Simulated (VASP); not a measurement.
Here is a VASP 6.6.1 calculation.

The input INCAR:

```
SYSTEM = Ga3As3N2
ALGO = Normal ; DIPOL = 0.5 0.5 0.331
EDIFF = 1E-7 ; ENCUT = 520
GGA = PE ; IDIPOL = 3
ISIF = 2 ; ISMEAR = 0
IVDW = 12 ; LASPH = .True.
LCHARG = .True. ; LDIPOL = .True.
LELF = .True. ; LREAL = .False.
LVACPOTAV = .True. ; LVHAR = .True.
LWAVE = .False. ; NBANDS = 42
NELM = 80 ; PREC = Accurate
SIGMA = 0.05
```

Contents of KPOINTS:

```
k-points
0
Gamma
  7 5 1
  0 0 0
```

File POSCAR:

```
Ga3As3N2
1.0
    4.0137031116      0.0000000000      0.0000000000
    0.0000000000      5.6762333758      0.0000000000
    0.0000000000      0.0000000000     22.8852699092
Ga As N
3 3 2
Direct
    0.5000000000      0.5000000000      0.1747849169
    0.0000000000      0.0653835254      0.2732733389
    0.5000000000      0.4894639615      0.3292030243
    0.0000000000      0.2500000000      0.1747849169
    0.5000000000      0.8102208702      0.2554204538
    0.0000000000      0.2887573197      0.3664046761
    0.2500000000      1.0387573197      0.5149718555
    0.2500000000      1.0387573197      0.5630377077
```

Potentials or basis: VASP PAW PBE potentials, release 64 (Ga_d, As, N).

Launch:

```sh
$ cat potpaw_PBE.64/Ga_d/POTCAR potpaw_PBE.64/As/POTCAR potpaw_PBE.64/N/POTCAR > POTCAR
$ mpirun -np 1 vasp_std > vasp.out
```

Task: Predict the band gap on the k mesh.

Result: 0.40 eV (least direct gap 0.76 eV).

Task: Predict the dispersion energy per atom.

Result: -0.157 eV.

Task: Estimate the largest force.

Result: 2.135 eV/Å.

Forces on the atoms (eV/Å):
```
Ga   0.000 -0.311  1.029
Ga  -0.001 -0.006  0.013
Ga   0.005  0.002  0.000
As   0.000  0.319 -1.062
As  -0.002  0.014 -0.012
As  -0.019 -0.001  0.037
N    0.028 -0.032 -2.134
N   -0.011  0.016  2.128
```

Caveat: the standard files for N, O and F lose accuracy on very short bonds.

The PBE+D3(BJ) single point behind this (8 atoms in its input) took 15 min (wall time) on one MPI rank of Intel Xeon Platinum 8259CL (Skylake/Cascade Lake). The host was shared with other jobs.
